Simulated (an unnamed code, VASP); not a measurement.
**Si: VASP beside the unnamed code**

```
Si
1.0
     4.55214   -2.43471    0.00000
     4.55214    2.43471    0.00000
     0.00000    0.00000    5.72722
Si
8
Direct
  0.50000 0.50000 0.77051
  0.50000 0.50000 0.22949
  0.00000 0.00000 0.27051
  0.00000 0.00000 0.72949
  0.72622 0.72622 0.50000
  0.22622 0.22622 0.00000
  0.27378 0.27378 0.50000
  0.77378 0.77378 0.00000
```

Change from the starting cell: strain +0.0750 x Voigt [0, 0, 1, 0, 0, 0], atoms carried along.

Alike in both runs: task single point; functional LDA; k mesh 10 × 10 × 8; occupations gaussian, width 0.15 eV; no spin polarisation.

|  | VASP | unnamed code |
| --- | --- | --- |
| version | VASP 6.6.1 | unnamed code |
| potentials or method | VASP PAW LDA potentials, release 64 (Si) | scalar-relativistic, plane waves, PAW |
| plane-wave cutoff (eV) | 520 | 420 |
| valence electrons in the cell | 32 | 32 |

|  | VASP | unnamed code | unnamed code less VASP |
| --- | --- | --- | --- |
| gap on the k mesh at the Fermi level (eV) | none | none | - |
| pressure (GPa) | -6.6 | -6.7 | -0.05 |
| traceless stress, the component that is largest in VASP (GPa) | -4.68 | -4.66 | +0.016 |
| rms of the force components (eV/Å) | 0.061 | 0.060 | -0.0004 |

LDA's correlation is that of Perdew and Zunger in VASP and of Perdew and Wang (1992) in the unnamed code. Atom by atom the forces differ by 0.001 eV/Å (rms over components). A gap of «none» marks a metal or a gap that the smearing closes.

Cost of the runs:

- unnamed code: 26 s of wall time on 2 threads of an Intel Xeon at 2.5 GHz (Skylake/Cascade Lake), started by `dft run input.yaml --threads 2 --pin off --max-ram 5120MiB --backend cpu --events-out ev --progress --plain --runs-dir out`.

Each time is that of a single run on a host shared with other jobs, which can slow it. A time includes anything else that the run computed. The unnamed code was a development build.
